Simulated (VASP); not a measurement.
Wanted: the native input for a VASP 6.6.1 run.

| Quantity | Value |
| --- | --- |
| Task | single point |
| Functional | PBE |
| Dispersion | D3(BJ) |
| Potentials or basis | VASP PAW PBE potentials, release 64 (Al, Cu) |
| Cutoff | 520 eV |
| k mesh | 2 × 2 × 2 |
| Occupations | fermi-dirac, width 0.05 eV |
| Spin | no spin polarisation |
| Dipole correction | no |
| Further INCAR settings | LREAL = Auto; ALGO = Normal; EDIFF = 1e-06; NBANDS = 76 |

The structure of Al32Cu (a cell with a defect) lies in POSCAR:

```
Al32Cu
1.0
    8.1000000000      0.0000000000      0.0000000000
    0.0000000000      8.1000000000      0.0000000000
    0.0000000000      0.0000000000      8.1000000000
Al Cu
32 1
Direct
    0.5297196296      0.0069571605      0.0001038272
    0.7580425926      0.2596990123      0.0001292593
    0.7533307407      0.0056718519      0.2566392593
   -0.0239176543     -0.0239017284      0.0002306173
    0.2521314815      0.1496516049      0.0001459259
    0.5056570370      0.4930434568      0.0000772840
    0.7192864198      0.7547880247      0.0001488889
    0.2515132099     -0.0108148148      0.2748660494
    0.5027991358      0.2462233333      0.2551055556
    0.7456346914      0.5028125926      0.2560103704
    0.5068245679     -0.0002933333      0.5001116049
    0.7510872840      0.2516288889      0.5001223457
    0.7534183951      0.0056145679      0.7436658025
   -0.0429240741      0.5544533333      0.0003354321
    0.2578475309      0.7647525926      0.0001182716
    0.0096456790      0.2549246914      0.2389865432
    0.2535066667      0.5070351852      0.2781929630
    0.5012217284      0.7534034568      0.2563995062
   -0.0040028395      0.0146330864      0.5001740741
    0.2543543210      0.2500102469      0.5000741975
    0.5078975309      0.4996112346      0.5001201235
    0.7444361728      0.7529445679      0.5001977778
    0.2515866667     -0.0106891358      0.7254222222
    0.5029690123      0.2461955556      0.7450240741
    0.7457444444      0.5028541975      0.7443606173
   -0.0069027160      0.7589660494      0.2710798765
   -0.0074646914      0.4966265432      0.5001776543
    0.2519441975      0.7492412346      0.5002530864
    0.0095982716      0.2548591358      0.7612516049
    0.2536597531      0.5067791358      0.7221000000
    0.5012169136      0.7533703704      0.7439059259
   -0.0067925926      0.7589046914      0.7294308642
    0.2094781481      0.4293920988      0.0002061728
```

One way to write it, as run:

INCAR

```
PREC = Accurate
ENCUT = 520
EDIFF = 1E-6
ISMEAR = -1
SIGMA = 0.05
LREAL = Auto
LASPH = T
NELM = 80
ALGO = Normal
ISIF = 2
LWAVE = F
LCHARG = F
GGA = PE
IVDW = 12
NBANDS = 76
```

KPOINTS

```
Automatic mesh
0
Gamma
  2 2 2
```

Potentials or basis: VASP PAW PBE potentials, release 64 (Al, Cu).

Launch:

```sh
$ cat potpaw_PBE.64/Al/POTCAR potpaw_PBE.64/Cu/POTCAR > POTCAR
$ mpirun -np 1 vasp_std > vasp.out
```

It gave:

```yaml
Pressure: -0.2 GPa
Largest_force: 0.422 eV/Å
Band_gap_on_the_k_mesh: zero (an odd number of electrons rules out a gap without spin polarisation)
Dispersion_energy_per_atom: -0.347 eV
```

Caveat: the k points lie up to 0.39 Å⁻¹ apart, too coarse for converged energies and pressures of a metal.

It took 15 min on 1 thread of Intel Xeon 8259CL, with other jobs on the host, peak memory 0.58 GiB.
